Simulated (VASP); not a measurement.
# H in VASP: further runs, part 2 of 2

VASP 6.6.1. The steps go on from the part before.

### Step 3. Electric field gradients, PBE (equal xy, yz and zx shear strains of -3 %)

Contents of INCAR:

```
PREC     = Accurate       # precision mode
ENCUT    = 520            # plane-wave cutoff, eV
EDIFF    = 1E-8           # SCF threshold, eV
ISMEAR   = -1             # smearing method
SIGMA    = 0.05           # smearing width, eV
LREAL    = F              # projectors in reciprocal space
LASPH    = T              # aspherical terms in the spheres
NELM     = 80             # most SCF steps
ALGO     = Normal         # electronic algorithm
ISIF     = 2              # what is computed and relaxed
LWAVE    = F              # write WAVECAR
LCHARG   = F              # write CHGCAR
GGA      = PE             # functional
LEFG     = T            
NBANDS   = 8              # bands
```

Contents of KPOINTS:

```
regular mesh
0
Gamma
  14 14 14
```

Contents of POSCAR:

```
H
1.0
   -0.0451783202      1.4833548457      1.4833548457
    1.4833548457     -0.0451783202      1.4833548457
    1.4833548457      1.4833548457     -0.0451783202
H
2
Direct
    0.0000000000      0.0000000000      0.0000000000
    0.2500000000      0.2500000000      0.2500000000
```

Potentials or basis: VASP PAW PBE potentials, release 64 (H).

The run is started by

```console
$ cat potpaw_PBE.64/H/POTCAR > POTCAR
$ mpirun -np 1 vasp_std > vasp.out
```

OUTCAR:

```text
PREC = Accurate
   ENCUT = 520
   EDIFF = 1E-8
   ISMEAR = -1
   LREAL = F
   LASPH = T
   NELM = 80
   ISIF = 2
   GGA = PE

 ion  position               nearest neighbor table
   1  0.000  0.000  0.000-
   2  0.250  0.250  0.250-

  LATTYP: Found a trigonal (rhomboedric) cell.
 ALAT       =     2.0982669699
 COS(alpha) =     0.4693254694

  Lattice vectors:

 A1 = (  -0.0451783202,   1.4833548457,   1.4833548457)
 A2 = (   1.4833548457,  -0.0451783202,   1.4833548457)
 A3 = (   1.4833548457,   1.4833548457,  -0.0451783202)

Analysis of symmetry for initial positions (statically):
=====================================================================
 Subroutine PRICEL returns:
 Original cell was already a primitive cell.

 Routine SETGRP: Setting up the symmetry group for a
 trigonal (rhombohedral) supercell.

 Subroutine GETGRP returns: Found 12 space group operations
 (whereof  6 operations were pure point group operations)
 out of a pool of 12 trial point group operations.

The static configuration has the point symmetry C_3v.
 The point group associated with its full space group is D_3d.

Analysis of symmetry for dynamics (positions and initial velocities):
=====================================================================
 Subroutine PRICEL returns:
 Original cell was already a primitive cell.

 Routine SETGRP: Setting up the symmetry group for a
 trigonal (rhombohedral) supercell.

 Subroutine GETGRP returns: Found 12 space group operations
 (whereof  6 operations were pure point group operations)
 out of a pool of 12 trial point group operations.

The dynamic configuration has the point symmetry C_3v.
 The point group associated with its full space group is D_3d.
[... 157 lines left out ...]
      3      32.2695      0.00000
      4      38.4349      0.00000
      5      38.4349      0.00000
      6      39.0888      0.00000
      7      39.0888      0.00000
      8      41.3466      0.00000
[... 243 lines left out ...]
 k-point    24 :       0.2857    0.1429   -0.0000
  band No.  band energies     occupation
      1      -9.8339      2.00000
      2      14.1952      0.00000
      3      22.3907      0.00000
      4      30.1079      0.00000
      5      32.2587      0.00000
      6      36.9346      0.00000
      7      43.0256      0.00000
      8      49.3577      0.00000

 [... further k-points ...]
[... 5 lines left out ...]
  --------------------------------------------------------------------------------------
  -------------------------------------------------------------------------------------
  Total       -0.0058213     -0.0058213     -0.0058213      0.0459461      0.0459461      0.0459461
  in kB       -1.3663692     -1.3663692     -1.3663692     10.7844689     10.7844689     10.7844689
  external PRESSURE =      -1.3663692 kB  Pullay stress =       0.0000000 kB

 VOLUME and BASIS-vectors are now :
 -----------------------------------------------------------------------------
  energy-cutoff  :      520.00
  volume of cell :        6.83
      direct lattice vectors                 reciprocal lattice vectors
    -0.045178320  1.483354846  1.483354846    -0.322052574  0.332169409  0.332169409
     1.483354846 -0.045178320  1.483354846     0.332169409 -0.322052574  0.332169409
     1.483354846  1.483354846 -0.045178320     0.332169409  0.332169409 -0.322052574

 POSITION                                       TOTAL-FORCE (eV/Angst)
 -----------------------------------------------------------------------------------
      0.00000      0.00000      0.00000         0.195355      0.195355      0.195355
      0.73038      0.73038      0.73038        -0.195355     -0.195355     -0.195355
 -----------------------------------------------------------------------------------
    total drift:                                0.000000      0.000000      0.000000

  FREE ENERGIE OF THE ION-ELECTRON SYSTEM (eV)
  ---------------------------------------------------
  free  energy   TOTEN  =        -5.2154907039 eV

  energy  without entropy=       -5.2149556808  energy(sigma->0) =       -5.21522319

 Electric field gradients (V/A^2)
---------------------------------------------------------------------
 ion       V_xx      V_yy      V_zz      V_xy      V_xz      V_yz
---------------------------------------------------------------------
   1      -0.000    -0.000    -0.000     0.040     0.040     0.040
   2      -0.000    -0.000    -0.000     0.040     0.040     0.040
---------------------------------------------------------------------

 Electric field gradients after diagonalization (V/A^2)
 (convention: |V_zz| > |V_xx| > |V_yy|)
----------------------------------------------------------------------
 ion       V_xx      V_yy      V_zz     asymmetry (V_yy - V_xx)/ V_zz
----------------------------------------------------------------------
   1      -0.040    -0.040     0.080       0.000
   2      -0.040    -0.040     0.080       0.000
----------------------------------------------------------------------

           NMR quadrupolar parameters

 Cq : quadrupolar parameter    Cq=e*Q*V_zz/h
 eta: asymmetry parameters     (V_yy - V_xx)/ V_zz
 Q  : nuclear electric quadrupole moment in mb (millibarn)
----------------------------------------------------------------------
 ion       Cq(MHz)       eta       Q (mb)
----------------------------------------------------------------------
   1       0.000       0.000       1.000
   2       0.000       0.000       1.000
----------------------------------------------------------------------
```

Run time: 7.5 s. Hardware: 1 thread of Intel Xeon Platinum 8375C at 2.90GHz (Ice Lake), shared host; peak memory 0.11 GiB.

What came out:

* Free energy: -5.2155 eV
* Pressure: -0.1 GPa
* Largest force: 0.338 eV/Å
* Band gap on the k mesh: zero (band 1 reaches 2.10 eV, above the bottom of band 2 at 1.77 eV)

Forces in eV/Å, atoms in the order of the input:
```
H    0.195  0.195  0.195
H   -0.195 -0.195 -0.195
```

Caveat: the cell differs from its parent crystal (equal xy, yz and zx shear strains of -3 %); without QUAD_EFG the Cq values of the log hold for a quadrupole moment of 1 mb, not for the nuclei.

### Step 4. Electric field gradients, PBE (atom 2 (H) moved by [0.0, 0.0, 0.05] A)

Contents of INCAR:

```
SYSTEM = H
PREC = Accurate ; ENCUT = 400
EDIFF = 1E-8 ; ISMEAR = -1
SIGMA = 0.05 ; LREAL = .FALSE.
LASPH = .TRUE. ; NELM = 120
ALGO = Normal ; ISIF = 2
LWAVE = .FALSE. ; LCHARG = .FALSE.
GGA = PE ; LEFG = .TRUE.
NBANDS = 8 ; GGA_COMPAT = .FALSE.
```

Contents of KPOINTS:

```
regular mesh
0
G
  14 14 14
  0 0 0
```

Contents of POSCAR:

```
H
1.0
    0.0000000000      1.5059440058      1.5059440058
    1.5059440058      0.0000000000      1.5059440058
    1.5059440058      1.5059440058      0.0000000000
H
2
Direct
    0.0000000000      0.0000000000      0.0000000000
    0.2666008828      0.2666008828      0.2333991172
```

Potentials or basis: VASP PAW PBE potentials, release 64 (H).

The run is started by

```console
$ cat potpaw_PBE.64/H/POTCAR > POTCAR
$ mpirun -np 1 vasp_std > vasp.out
```

OUTCAR:

```text
SYSTEM = H
   PREC = Accurate
   ENCUT = 400
   EDIFF = 1E-8
   ISMEAR = -1
   LREAL = .FALSE.
   LASPH = .TRUE.
   NELM = 120
   ISIF = 2
   GGA = PE

 ion  position               nearest neighbor table
   1  0.000  0.000  0.000-
   2  0.267  0.267  0.233-

  LATTYP: Found a face centered cubic cell.
 ALAT       =     3.0118880116

  Lattice vectors:

 A1 = (   0.0000000000,   1.5059440058,   1.5059440058)
 A2 = (   1.5059440058,   0.0000000000,   1.5059440058)
 A3 = (   1.5059440058,   1.5059440058,   0.0000000000)

Analysis of symmetry for initial positions (statically):
=====================================================================
 Subroutine PRICEL returns:
 Original cell was already a primitive cell.

 Routine SETGRP: Setting up the symmetry group for a
 face centered cubic supercell.

[... 453 lines left out ...]
  energy-cutoff  :      400.00
  volume of cell :        6.83
      direct lattice vectors                 reciprocal lattice vectors
     0.000000000  1.505944006  1.505944006    -0.332017657  0.332017657  0.332017657
     1.505944006  0.000000000  1.505944006     0.332017657 -0.332017657  0.332017657
     1.505944006  1.505944006  0.000000000     0.332017657  0.332017657 -0.332017657

 POSITION                                       TOTAL-FORCE (eV/Angst)
 -----------------------------------------------------------------------------------
      0.00000      0.00000      0.00000        -0.000000     -0.000000     -0.218693
      0.75297      0.75297      0.80297         0.000000      0.000000      0.218693
 -----------------------------------------------------------------------------------
    total drift:                                0.000000      0.000000      0.000000

  FREE ENERGIE OF THE ION-ELECTRON SYSTEM (eV)
  ---------------------------------------------------
  free  energy   TOTEN  =        -5.2166144159 eV

  energy  without entropy=       -5.2160987123  energy(sigma->0) =       -5.21635656

 Electric field gradients (V/A^2)
---------------------------------------------------------------------
 ion       V_xx      V_yy      V_zz      V_xy      V_xz      V_yz
---------------------------------------------------------------------
   1       0.005     0.005    -0.009    -0.216     0.002     0.002
   2       0.005     0.005    -0.009    -0.217     0.001     0.001
---------------------------------------------------------------------

 Electric field gradients after diagonalization (V/A^2)
 (convention: |V_zz| > |V_xx| > |V_yy|)
----------------------------------------------------------------------
 ion       V_xx      V_yy      V_zz     asymmetry (V_yy - V_xx)/ V_zz
----------------------------------------------------------------------
   1      -0.212    -0.009     0.221       0.916
   2      -0.212    -0.009     0.221       0.916
----------------------------------------------------------------------

           NMR quadrupolar parameters

 Cq : quadrupolar parameter    Cq=e*Q*V_zz/h
 eta: asymmetry parameters     (V_yy - V_xx)/ V_zz
 Q  : nuclear electric quadrupole moment in mb (millibarn)
----------------------------------------------------------------------
 ion       Cq(MHz)       eta       Q (mb)
----------------------------------------------------------------------
   1       0.001       0.916       1.000
   2       0.001       0.916       1.000
----------------------------------------------------------------------
```

stdout:

```text
POSCAR found type information on POSCAR H
 POSCAR found :  1 types and       2 ions
 scaLAPACK will be used
 LDA part: xc-table for (Slater+PW92), standard interpolation
 POSCAR, INCAR and KPOINTS ok, starting setup
 FFT: planning ... GRIDC
 FFT: planning ... GRID_SOFT
 FFT: planning ... GRID
 WAVECAR not read
 entering main loop
ion   1

ion   2
```

Run time: 9.6 s. Hardware: 1 thread of Intel Xeon Platinum 8488C (Sapphire Rapids), shared host; peak memory 0.11 GiB.

Results:

```yaml
Free_energy: -5.2166 eV
Pressure: -2.0 GPa
Largest_force: 0.219 eV/Å
Band_gap_on_the_k_mesh: zero (band 1 reaches 2.51 eV, above the bottom of band 2 at 1.58 eV)
```

Forces in eV/Å, atoms in the order of the input:
```
H    0.000  0.000 -0.219
H    0.000  0.000  0.219
```

Caveat: the cell differs from its parent crystal (atom 2 (H) moved by [0.0, 0.0, 0.05] A); without QUAD_EFG the Cq values of the log hold for a quadrupole moment of 1 mb, not for the nuclei.

### Step 5. Overview

```tsv
cell	cutoff (eV)	gap on the mesh (eV)	pressure (GPa)	largest force (eV/Å)
a = 2.125, b = 2.125, c = 2.140 Å, angles 59.8, 59.8, 60.5°, 2 atoms	520	none	-0.4	-
a = 2.098 Å, angles 62.0°, 2 atoms	520	none	-0.1	0.34
a = 2.130 Å, angles 60.0°, 2 atoms	400	none	-2.0	0.22
```

Alike in all rows: task electric field gradients; level PBE; potentials or basis VASP PAW PBE potentials, release 64 (H); no spin polarisation; k mesh 14 × 14 × 14; smearing fermi-dirac 0.05 eV.

Total energies depend on the potentials used, so only differences within one code and one set of settings carry meaning.
